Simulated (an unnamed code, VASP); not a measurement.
**One calculation of GaPt2F, two programs**

INCAR

```
ALGO = Normal ; EDIFF = 1E-6
ENCUT = 700 ; GGA = PE
GGA_COMPAT = F ; ISIF = 2
ISMEAR = 0 ; ISPIN = 2
LASPH = T ; LCHARG = F
LMAXMIX = 4 ; LORBIT = 11
LREAL = F ; LWAVE = F
MAGMOM = 0 1 1 0 ; NBANDS = 40
NELM = 200 ; PREC = Accurate
SIGMA = 0.1
```

Contents of KPOINTS:

```
k-points
0
Gamma
  6 6 2
```

The input POSCAR:

```
GaPt2F
1.0
    2.8420476706      0.0000000000      0.0000000000
   -1.4210238353      2.4612854815      0.0000000000
    0.0000000000      0.0000000000      8.8761822833
Ga Pt F
1 2 1
Direct
    0.0000000000      0.0000000000      0.0000000000
    0.0000000000      0.0000000000      0.2621320730
    0.0000000000      0.0000000000      0.7378679270
    0.0000000000      0.0000000000      0.5000000000
```

Input for the unnamed code:

```yaml
crystal:
  lattice:
    - [2.8420476706, 0.0, 0.0]
    - [-1.4210238353, 2.4612854815, 0.0]
    - [0.0, 0.0, 8.8761822833]
  atoms:
    - { symbol: Ga, position: [0.0, 0.0, 0.0] }
    - { symbol: Pt, position: [0.0, 0.0, 0.262132073], spin: 1.0 }
    - { symbol: Pt, position: [0.0, 0.0, 0.737867927], spin: 1.0 }
    - { symbol: F, position: [0.0, 0.0, 0.5] }
basis:
  ecutwfc: 420
kpoints:
  mp_grid: { grid: [6, 6, 2] }
hamiltonian:
  xc: pbe
scf:
  occupations: { method: gaussian, width: 0.1 }
  lower_state_search: "off"
output:
  forces: true
  stress: true
  eigenvalues: true
  populations: true
magnetization:
  spin_polarized: true
```

Alike in both runs: task single point; functional PBE; k mesh 6 × 6 × 2; occupations gaussian, width 0.1 eV; collinear spin.

|  | VASP | unnamed code |
| --- | --- | --- |
| version | VASP 6.6.1 | unnamed code |
| potentials or method | VASP PAW PBE potentials, release 64 (Ga_d, Pt_sv_GW, F) | scalar-relativistic, plane waves, PAW |
| plane-wave cutoff (eV) | 700 | 420 |
| valence electrons in the cell | 56 | 56 |

VASP gave:

```
gap on the k mesh at the Fermi level (eV)                     : none
pressure (GPa)                                                : 0.1
traceless stress, the component that is largest in VASP (GPa) : 0.41
rms of the force components (eV/Å)                            : 0.032
net moment per atom (μB)                                      : 0.00
```

Problem. Which values does the unnamed code return?

Solution. gap on the k mesh at the Fermi level (eV): none; pressure (GPa): 0.2; traceless stress, the component that is largest in VASP (GPa): 0.08; rms of the force components (eV/Å): 0.038; net moment per atom (μB): 0.00.

Atom by atom the forces differ by 0.006 eV/Å (rms over components). A gap of «none» marks a metal or a gap that the smearing closes. The unnamed code's warnings: seeded moment not kept.

The k mesh is coarse, so the values compare programs but aren't converged. Spin-orbit coupling is off throughout.

Run times:

- unnamed code: 6 s of wall time on 1 thread of an Arm Neoverse V2, started by `dft run input.yaml --threads 1 --pin off --max-ram 2048MiB --backend cpu --events-out ev --progress --plain --runs-dir out`.

Each time is that of a single run on a shared host, so it is rough. A time includes anything else that the run computed. The unnamed code was a development build.
